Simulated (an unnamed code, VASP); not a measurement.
# One calculation of AsRu, two programs

File POSCAR:

```
AsRu
1.0
    0.0000000000      2.6782547421      2.6782547421
    2.6782547421      0.0000000000      2.6782547421
    2.6782547421      2.6782547421      0.0000000000
Ru As
1 1
Direct
    0.0000000000      0.0000000000      0.0000000000
    0.2500000000      0.2500000000      0.2500000000
```

The input INCAR.step1:

```
SYSTEM = AsRu
  PREC = Accurate
  ENCUT = 550
  ISMEAR = 0
  SIGMA = 0.05
  LREAL = .False.
  LASPH = .True.
  NELM = 120
  NBANDS = 16
  GGA = PE
  ALGO = Normal
  EDIFF = 1E-5
  LWAVE = .True.
  LCHARG = .False.
  GGA_COMPAT = .False.
```

The input INCAR.step2:

```
SYSTEM = AsRu
  PREC = Accurate
  ENCUT = 550
  EDIFF = 1E-6
  ISMEAR = 0
  SIGMA = 0.05
  LREAL = .False.
  LASPH = .True.
  NELM = 120
  ALGO = Normal
  ISIF = 2
  LWAVE = .False.
  LCHARG = .True.
  METAGGA = R2SCAN
  LMIXTAU = .True.
  LELF = .True.
  LVHAR = .True.
  NBANDS = 16
  ISTART = 1
  GGA_COMPAT = .False.
```

File KPOINTS:

```
regular mesh
0
Gamma
  10 10 10
  0 0 0
```

Input for the unnamed code:

```yaml
crystal:
  lattice:
    - [0.0, 2.6782547421, 2.6782547421]
    - [2.6782547421, 0.0, 2.6782547421]
    - [2.6782547421, 2.6782547421, 0.0]
  atoms:
    - { symbol: Ru, position: [0.0, 0.0, 0.0] }
    - { symbol: As, position: [0.25, 0.25, 0.25] }
basis:
  ecutwfc: 500
  ecutrho_ratio: 4
kpoints:
  mp_grid: { grid: [10, 10, 10] }
hamiltonian:
  xc: r2scan
scf:
  occupations: { method: gaussian, width: 0.05 }
output:
  forces: true
  stress: true
  eigenvalues: true
```

Alike in both runs: task single point; functional r2SCAN; k mesh 10 × 10 × 10; occupations gaussian, width 0.05 eV; no spin polarisation.

```csv
,VASP,unnamed code
version,VASP 6.6.1,unnamed code
potentials or method,"VASP PAW PBE potentials, release 64 (Ru_pv, As)","scalar-relativistic, plane waves, PAW"
plane-wave cutoff (eV),550,500
valence electrons in the cell,19,31
```

|  | VASP | unnamed code | unnamed code less VASP |
| --- | --- | --- | --- |
| gap on the k mesh at the Fermi level (eV) | none | none | - |
| pressure (GPa) | 6.3 | 6.2 | -0.14 |

VASP's potentials were made for PBE, not for r2SCAN. A gap of «none» marks a metal or a gap that the smearing closes. The functional is the same, so the differences come from potentials, cutoffs and numerics. VASP's potentials hold 19 valence electrons a cell and the unnamed code's 31, so a difference there can come from the potentials and not from the codes.

Cost of the runs:

- unnamed code: 4.3 s of wall time on 2 threads of an Arm Neoverse V1, started by `dft run input.yaml --threads 2 --pin off --max-ram 2662MiB --backend cpu --events-out ev --progress --plain --runs-dir out`.

Each time is that of a single run on a host shared with other jobs, which can slow it. A time includes anything else that the run computed. The unnamed code was a development build. These times show the scale of the cost.
